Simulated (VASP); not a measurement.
The system is Fe.

```
Fe
1.0
    -1.34982    1.34982    1.34982
     1.34982   -1.34982    1.34982
     1.34982    1.34982   -1.34982
Fe
1
Direct
  0.00000 0.00000 0.00000
```

Base run:

| Quantity | Value |
| --- | --- |
| Program | VASP 6.6.1 |
| Functional | LDA |
| Potentials or basis | VASP PAW LDA potentials, release 64 (Fe) |
| Cutoff | 600 eV |
| k mesh | 16 × 16 × 16 |
| Occupations | fermi-dirac, width 0.6 eV |
| Spin | no spin polarisation |

Its results: band gap on the k mesh zero (band 4 reaches 8.64 eV, above the bottom of band 5 at 6.33 eV); pressure 16.5 GPa.

Question: The run is repeated on the same cell with these changes: occupations from fermi-dirac, width 0.6 eV to fermi-dirac, width 0.1 eV. What comes out?

Answer: Band gap on the k mesh zero (band 4 reaches 8.51 eV, above the bottom of band 5 at 6.22 eV); pressure -0.2 GPa.

Caveats: the run has no spin polarisation.

Of two timed runs behind this (LDA single point), the shorter took 6.3 s of wall time and the longer 6.9 s, on one MPI rank of Intel Xeon 6975P-C (Granite Rapids). Launch command: `mpirun -np 1 vasp_std > vasp.out`. The hosts were shared with other jobs.
